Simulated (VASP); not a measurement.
# HF in VASP: further runs

HF is run at these levels: LDA; tasks: single point.

Everything below comes from runs of VASP 6.6.1. Logs are shortened: lines on timing, memory, paths and dates and some standing lists are left out, and cuts for length are marked.

### 1 The cell of the first run

The cell holds a disordered packing, 16 atoms: a = 7.071 Å, b = 7.071 Å, c = 7.071 Å, α = 90.00°, β = 90.00°, γ = 90.00°.

### 2 Single point, LDA

File INCAR:

```
SYSTEM = HF
  ALGO = Normal
  EDIFF = 1E-6
  ENCUT = 1010
  GGA = CA
  GGA_COMPAT = .False.
  ISIF = 2
  ISMEAR = -1
  LASPH = .True.
  LCHARG = .False.
  LREAL = Auto
  LWAVE = .False.
  NBANDS = 46
  NELM = 120
  PREC = Accurate
  SIGMA = 0.02
```

File KPOINTS:

```
k-points
0
Gamma
  1 1 1
  0 0 0
```

File POSCAR:

```
HF
1.0
    7.0713790000      0.0000000000      0.0000000000
    0.0000000000      7.0713790000      0.0000000000
    0.0000000000      0.0000000000      7.0713790000
F H
8 8
Direct
    0.3119617828      0.5998122856      0.2578563531
    0.4183483872      0.1816335965      0.7138070241
    0.3191880961      0.4580153319      0.5632847568
    0.5310421065      0.0604691108      0.9796957567
    0.4734012984      0.6006042103      0.9316853191
    0.4205827463      0.8634525175      0.6118467133
    0.0245779501      0.2469391048      0.6353640499
    0.3468630376      0.9282913559      0.1985044218
    0.3319861656      0.7678558878      0.2150075678
    0.3797137729      0.3209133607      0.6132042986
    0.3057536585      0.5369532590      0.3906168797
    0.4625688992      0.1582718166      0.8633393854
    0.4225342751      0.6873058282      0.8427776251
    0.3972775324      0.9959019309      0.6328044360
    0.0776651909      0.3636065893      0.6261579248
    0.4438596772      0.9751704724      0.0992309986
```

Potentials or basis: VASP PAW LDA potentials, release 64 (F_h, H_h).

On the command line:

```
cat potpaw_LDA.64/F_h/POTCAR potpaw_LDA.64/H_h/POTCAR > POTCAR
mpirun -np 1 vasp_gam > vasp.out
```

OUTCAR:

```text
SYSTEM = HF
   EDIFF = 1E-6
   ENCUT = 1010
   GGA = CA
   ISIF = 2
   ISMEAR = -1
   LASPH = .True.
   LREAL = Auto
   NELM = 120
   PREC = Accurate

 ion  position               nearest neighbor table
   1  0.312  0.600  0.258-  11 1.04
   2  0.418  0.182  0.714-  12 1.11
   3  0.319  0.458  0.563-  10 1.12
   4  0.531  0.060  0.980-  12 1.18
   5  0.473  0.601  0.932-  13 0.95
   6  0.421  0.863  0.612-  14 0.96
   7  0.025  0.247  0.635-  15 0.91
   8  0.347  0.928  0.199-  16 1.04   9 1.15
   9  0.332  0.768  0.215-   8 1.15
  10  0.380  0.321  0.613-   3 1.12
  11  0.306  0.537  0.391-   1 1.04
  12  0.463  0.158  0.863-   2 1.11   4 1.18
  13  0.423  0.687  0.843-   5 0.95
  14  0.397  0.996  0.633-   6 0.96
  15  0.078  0.364  0.626-   7 0.91
  16  0.444  0.975  0.099-   8 1.04

  LATTYP: Found a simple cubic cell.
 ALAT       =     7.0713790000

  Lattice vectors:

 A1 = (   7.0713790000,   0.0000000000,   0.0000000000)
 A2 = (   0.0000000000,   7.0713790000,   0.0000000000)
 A3 = (   0.0000000000,   0.0000000000,   7.0713790000)

Analysis of symmetry for initial positions (statically):
=====================================================================
 Subroutine PRICEL returns:
 Original cell was already a primitive cell.

 Routine SETGRP: Setting up the symmetry group for a
 simple cubic supercell.

 Subroutine GETGRP returns: Found  1 space group operations
 (whereof  1 operations were pure point group operations)
 out of a pool of 48 trial point group operations.

The static configuration has the point symmetry C_1 .

Analysis of symmetry for dynamics (positions and initial velocities):
=====================================================================
 Subroutine PRICEL returns:
 Original cell was already a primitive cell.

 Routine SETGRP: Setting up the symmetry group for a
 simple cubic supercell.

 Subroutine GETGRP returns: Found  1 space group operations
 (whereof  1 operations were pure point group operations)
 out of a pool of 48 trial point group operations.

The dynamic configuration has the point symmetry C_1 .

 Subroutine INISYM returns: Found  1 space group operations
 (whereof  1 operations are pure point group operations),
 and found     1 'primitive' translations

----------------------------------------------------------------------------------------

                                     Primitive cell

  volume of cell :     353.6001

  direct lattice vectors                    reciprocal lattice vectors
     7.071379000  0.000000000  0.000000000     0.141415133  0.000000000  0.000000000
     0.000000000  7.071379000  0.000000000     0.000000000  0.141415133  0.000000000
     0.000000000  0.000000000  7.071379000     0.000000000  0.000000000  0.141415133

  length of vectors
     7.071379000  7.071379000  7.071379000     0.141415133  0.141415133  0.141415133

  position of ions in fractional coordinates (direct lattice)
     0.311961783  0.599812286  0.257856353
     0.418348387  0.181633596  0.713807024
     0.319188096  0.458015332  0.563284757
     0.531042107  0.060469111  0.979695757
     0.473401298  0.600604210  0.931685319
     0.420582746  0.863452518  0.611846713
[... 8 lines left out ...]
     0.077665191  0.363606589  0.626157925
     0.443859677  0.975170472  0.099230999

  ion indices of the primitive-cell ions
   primitive index   ion index
                 1           1
                 2           2
                 3           3
                 4           4
                 5           5
                 6           6
[... 8 lines left out ...]
                15          15
                16          16

----------------------------------------------------------------------------------------

 KPOINTS: k-points

Automatic generation of k-mesh.
 Grid dimensions read from file:
 generate k-points for:    1    1    1

 Generating k-lattice:

  Cartesian coordinates                     Fractional coordinates (reciprocal lattice)
     0.141415133  0.000000000  0.000000000     1.000000000  0.000000000  0.000000000
     0.000000000  0.141415133  0.000000000     0.000000000  1.000000000  0.000000000
     0.000000000  0.000000000  0.141415133     0.000000000  0.000000000  1.000000000

  Length of vectors
     0.141415133  0.141415133  0.141415133

  Shift w.r.t. Gamma in fractional coordinates (k-lattice)
     0.000000000  0.000000000  0.000000000

 Subroutine IBZKPT returns following result:
 ===========================================

 Found      1 irreducible k-points:

 Following reciprocal coordinates:
            Coordinates               Weight
  0.000000  0.000000  0.000000      1.000000
   k-points           NKPTS =      1   k-points in BZ     NKDIM =      1   number of bands    NBANDS=     46
   number of dos      NEDOS =    301   number of ions     NIONS =     16
   total plane-waves  NPLWV = 512000
   dimension x,y,z NGX =    80 NGY =   80 NGZ =   80
   dimension x,y,z NGXF=   160 NGYF=  160 NGZF=  160
   ions per type =               8   8
   NGX,Y,Z   is equivalent  to a cutoff of  18.81, 18.81, 18.81 a.u.
   NGXF,Y,Z  is equivalent  to a cutoff of  37.62, 37.62, 37.62 a.u.
 SYSTEM =  HF
   PREC   = accura    normal or accurate (medium, high low for compatibility)
   ISTART =      0    job   : 0-new  1-cont  2-samecut
   ICHARG =      2    charge: 1-file 2-atom 10-const
   ISPIN  =      1    spin polarized calculation?
   LNONCOLLINEAR =      F non collinear calculations
   LSORBIT =      F    spin-orbit coupling
   LASPH  =      T    aspherical Exc in radial PAW
   ENCUT  = 1010.0 eV  74.23 Ry    8.62 a.u.  18.32 18.32 18.32*2*pi/ulx,y,z
   NELM   =    120;   NELMIN=  2; NELMDL= -5     # of ELM steps
   EDIFF  = 0.1E-05   stopping-criterion for ELM
   LREAL  =      T    real-space projection
   EDIFFG = 0.1E-04   stopping-criterion for IOM
   NSW    =      0    number of steps for IOM
   IBRION =     -1    ionic relax: 0-MD 1-quasi-New 2-CG
   NFREE  =      0    steps in history (QN), initial steepest desc. (CG)
   ISIF   =      2    stress and relaxation
   ISYM   =      2    0-nonsym 1-usesym 2-fastsym
   POTIM  = 0.5000    time-step for ionic-motion
   TEBEG  =    0.0;   TEEND  =   0.0 temperature during run
   PSTRESS=    0.0 pullay stress
   NELECT =      64.0000    total number of electrons
   NUPDOWN=      -1.0000    fix difference up-down
   EMIN   =  10.00;   EMAX   =-10.00  energy-range for DOS
   EFERMI =   0.00;   METHOD = LEGACY
   ISMEAR =    -1;   SIGMA  =   0.02  broadening in eV -4-tet -1-fermi 0-gaus
   EFERMI_NEDOS =   21; number of points for ismear=-14 and -15
   IALGO  =     38    algorithm
   IMIX   =      4    mixing-type and parameters
     AMIX     =   0.40;   BMIX     =  1.00
     AMIX_MAG =   1.60;   BMIX_MAG =  1.00
  volume/ion in A,a.u.               =      22.10       149.14
  Fermi-wavevector in a.u.,A,eV,Ry     =   0.926042  1.749966 11.667729  0.857554
  Thomas-Fermi vector in A             =   2.051962
   LORBIT       =      0    0 simple, 1 ext, 2 COOP (PROOUT), +10 PAW based schemes
   GGA     = CA    functional components
   LHFCALC =     F    Hartree Fock is set to
   AEXX    =    0.0000 exact exchange contribution
   IVDW    =     0    specifies the selected vdW correction
   LEPSILON=     F    determine dielectric tensor
   LRPA    =     F    only Hartree local field effects (RPA)
 non-spin polarized calculation
  energy-cutoff  :     1010.00
  volume of cell :      353.60
 maximum number of plane-waves:     12839
 NGX is ok and might be reduce to    80

 number of electron      63.9999989 magnetization

 Free energy of the ion-electron system (eV)
  ---------------------------------------------------
  ext. energy  EPLUGINS =         0.00000000
  ---------------------------------------------------
  free energy    TOTEN  =       -70.35287126 eV

  energy without entropy =      -70.35287126  energy(sigma->0) =      -70.35287126

 E-fermi :  -6.9918     XC(G=0):  -4.6252

 val. band max:       -7.5366471784   @ k =   0.0000   0.0000   0.0000
 cond. band min:      -0.2831406572   @ k =   0.0000   0.0000   0.0000
 fundamental gap:      7.2535065212
 Fermi energy:        -6.9918101404

 k-point     1 :       0.0000    0.0000    0.0000
  band No.  band energies     occupation
      1     -29.8755      2.00000
      2     -29.4317      2.00000
      3     -29.0380      2.00000
      4     -28.1172      2.00000
      5     -27.7340      2.00000
      6     -27.5664      2.00000
[... 36 lines left out ...]
     43       5.3482      0.00000
     44       5.4489      0.00000
 [bands above 44 left out]

------------------------ aborting loop because EDIFF is reached ----------------------------------------

  FORCE on cell =-STRESS in cart. coord.  units (eV):
  Direction    XX          YY          ZZ          XY          YZ          ZX
  --------------------------------------------------------------------------------------
  -------------------------------------------------------------------------------------
  Total        0.5905038     -2.2391292     -0.4455671      1.7143781      1.7224811     -1.2102872
  in kB        2.6755985    -10.1455922     -2.0188838      7.7679217      7.8046370     -5.4838640
  external PRESSURE =      -3.1629592 kB  Pullay stress =       0.0000000 kB

 VOLUME and BASIS-vectors are now :
 -----------------------------------------------------------------------------
  energy-cutoff  :     1010.00
  volume of cell :      353.60
      direct lattice vectors                 reciprocal lattice vectors
     7.071379000  0.000000000  0.000000000     0.141415133  0.000000000  0.000000000
     0.000000000  7.071379000  0.000000000     0.000000000  0.141415133  0.000000000
     0.000000000  0.000000000  7.071379000     0.000000000  0.000000000  0.141415133

 POSITION                                       TOTAL-FORCE (eV/Angst)
 -----------------------------------------------------------------------------------
      2.20600      4.24150      1.82340        -0.191795      0.276486     -0.064617
      2.95830      1.28440      5.04760        -0.452262      1.125799     -1.133662
      2.25710      3.23880      3.98320         0.141787     -0.720414     -0.220616
      3.75520      0.42760      6.92780        -0.046007      0.503789     -0.052962
      3.34760      4.24710      6.58830        -0.237858      0.283349     -0.146193
      2.97410      6.10580      4.32660        -0.192644     -0.845548     -0.030308
[... 8 lines left out ...]
      0.54920      2.57120      4.42780         0.970893      1.769043     -0.176965
      3.13870      6.89580      0.70170         0.820366      0.979246     -1.359837
 -----------------------------------------------------------------------------------
    total drift:                                0.004466      0.000646      0.005053

  FREE ENERGIE OF THE ION-ELECTRON SYSTEM (eV)
  ---------------------------------------------------
  free  energy   TOTEN  =       -70.3528712602 eV

  energy  without entropy=      -70.3528712602  energy(sigma->0) =      -70.35287126
```

Run time: 51 s. Hardware: 1 thread of Intel Xeon Platinum 8488C (Sapphire Rapids), shared host; peak memory 0.66 GiB.

What came out:

```yaml
Free_energy: -70.3529 eV
Pressure: -0.3 GPa
Largest_force: 2.626 eV/Å
```

Forces on the atoms (eV/Å):
```
F   -0.192  0.276 -0.065
F   -0.452  1.126 -1.134
F    0.142 -0.720 -0.221
F   -0.046  0.504 -0.053
F   -0.238  0.283 -0.146
F   -0.193 -0.846 -0.030
F   -0.911 -1.789  0.160
F   -1.197 -1.944  1.298
H    0.144  0.299  0.590
H   -0.483  0.979  0.298
H    0.443  0.253  0.200
H    0.729 -1.144  0.828
H    0.287  0.015 -0.353
H    0.175 -0.040  0.164
H    0.971  1.769 -0.177
H    0.820  0.979 -1.360
```

Caveat: the k points lie up to 0.89 Å⁻¹ apart, too coarse for converged energies, forces and pressures.

### 3 Single point, LDA

File INCAR:

```
  ALGO = Normal
  EDIFF = 1E-6
  ENCUT = 1010
  GGA = CA
  GGA_COMPAT = False
  ISIF = 2
  ISMEAR = -1
  LASPH = True
  LCHARG = True
  LELF = True
  LREAL = Auto
  LVHAR = True
  LWAVE = False
  NBANDS = 46
  NELM = 120
  PREC = Accurate
  SIGMA = 0.02
```

File KPOINTS:

```
k-points
0
Gamma
  1 1 1
```

File POSCAR:

```
HF
1.0
    7.0713790000      0.0000000000      0.0000000000
    0.0000000000      7.0713790000      0.0000000000
    0.0000000000      0.0000000000      7.0713790000
F H
8 8
Direct
    0.3107456127      0.5933354725      0.2636119490
    0.4321363627      0.2066357920      0.7331243312
    0.3146203873      0.4560213786      0.5490301114
    0.5201389998      0.0035070953      0.9785785771
    0.4256312665      0.6040123150      0.9274711481
    0.4077281107      0.8289755082      0.6170366487
    0.0453801161      0.2283571564      0.6348266724
    0.3207153796      0.9113781060      0.2166197003
    0.3196264830      0.7304233022      0.2404340087
    0.3866572560      0.3191315301      0.6509762806
    0.3040001109      0.4978943994      0.4007139202
    0.4888155479      0.0984249324      0.8708768120
    0.4211342653      0.6898088760      0.8193168546
    0.3542449075      0.9526430418      0.6376408336
    0.1048593209      0.3524206523      0.6343034364
    0.3875481713      0.9356590843      0.0926551950
```

Potentials or basis: VASP PAW LDA potentials, release 64 (F_h, H_h).

On the command line:

```
cat potpaw_LDA.64/F_h/POTCAR potpaw_LDA.64/H_h/POTCAR > POTCAR
mpirun -np 1 vasp_gam > vasp.out
```

OUTCAR:

```text
EDIFF = 1E-6
   ENCUT = 1010
   GGA = CA
   ISIF = 2
   ISMEAR = -1
   LASPH = True
   LREAL = Auto
   NELM = 120
   PREC = Accurate

 ion  position               nearest neighbor table
   1  0.311  0.593  0.264-   9 0.99  11 1.18
   2  0.432  0.207  0.733-  10 1.04
   3  0.315  0.456  0.549-  11 1.09
   4  0.520  0.004  0.979-  12 1.04
   5  0.426  0.604  0.927-  13 0.98
   6  0.408  0.829  0.617-  14 0.96
   7  0.045  0.228  0.635-  15 0.97
   8  0.321  0.911  0.217-  16 1.01
[... 257 lines left out ...]
  Total       -0.2603142     -1.4936662     -0.6950765      0.5051062      0.2402406     -0.8229492
  in kB       -1.1794948     -6.7678665     -3.1494219      2.2886581      1.0885405     -3.7288188
  external PRESSURE =      -3.6989278 kB  Pullay stress =       0.0000000 kB

 VOLUME and BASIS-vectors are now :
 -----------------------------------------------------------------------------
  energy-cutoff  :     1010.00
  volume of cell :      353.60
      direct lattice vectors                 reciprocal lattice vectors
     7.071379000  0.000000000  0.000000000     0.141415133  0.000000000  0.000000000
     0.000000000  7.071379000  0.000000000     0.000000000  0.141415133  0.000000000
     0.000000000  0.000000000  7.071379000     0.000000000  0.000000000  0.141415133

 POSITION                                       TOTAL-FORCE (eV/Angst)
 -----------------------------------------------------------------------------------
      2.19740      4.19570      1.86410        -0.315681     -2.366879     -0.329722
      3.05580      1.46120      5.18420        -0.113850     -0.245189     -0.511179
      2.22480      3.22470      3.88240        -0.249703     -0.541855      0.478007
      3.67810      0.02480      6.91990        -0.098822      0.476374     -1.038917
      3.00980      4.27120      6.55850        -0.096302      0.846286     -1.046988
      2.88320      5.86200      4.36330        -0.400760      0.503579      0.411484
[... 8 lines left out ...]
      0.74150      2.49210      4.48540        -0.410581     -1.098508     -0.188355
      2.74050      6.61640      0.65520         0.492354      0.523863      0.106174
 -----------------------------------------------------------------------------------
    total drift:                                0.008234     -0.001881     -0.003076

  FREE ENERGIE OF THE ION-ELECTRON SYSTEM (eV)
  ---------------------------------------------------
  free  energy   TOTEN  =       -70.4640664185 eV

  energy  without entropy=      -70.4640664185  energy(sigma->0) =      -70.46406642
```

stdout:

```text
POSCAR found type information on POSCAR F H
 POSCAR found :  2 types and      16 ions
 scaLAPACK will be used
 LDA part: xc-table for (Slater(with rela. corr.)+CA(PZ))
 , standard interpolation
 POSCAR, INCAR and KPOINTS ok, starting setup
 FFT: planning ... GRIDC
 FFT: planning ... GRID_SOFT
 FFT: planning ... GRID
 WAVECAR not read
 entering main loop
```

Run time: 100 s. Hardware: 1 thread of AMD EPYC 7R13 (Zen 3), shared host; peak memory 0.63 GiB.

Results:

- Free energy: -70.4641 eV
- Pressure: -0.4 GPa
- Largest force: 2.410 eV/Å

Forces in eV/Å, atoms in the order of the input:
```
F   -0.316 -2.367 -0.330
F   -0.114 -0.245 -0.511
F   -0.250 -0.542  0.478
F   -0.099  0.476 -1.039
F   -0.096  0.846 -1.047
F   -0.401  0.504  0.411
F    0.419  1.018  0.100
F   -0.370 -0.277  0.038
H    0.014  1.743  0.135
H    0.066  0.154 -0.085
H    0.410  0.692  0.569
H    0.177 -0.429  1.000
H    0.106 -0.587  0.544
H    0.371 -0.413 -0.182
H   -0.411 -1.099 -0.188
H    0.492  0.524  0.106
```

Stress tensor (GPa, compression positive):
```
-0.12  0.23 -0.37
 0.23 -0.68  0.11
-0.37  0.11 -0.31
```

Caveat: the k points lie up to 0.89 Å⁻¹ apart, too coarse for converged energies, forces and pressures.
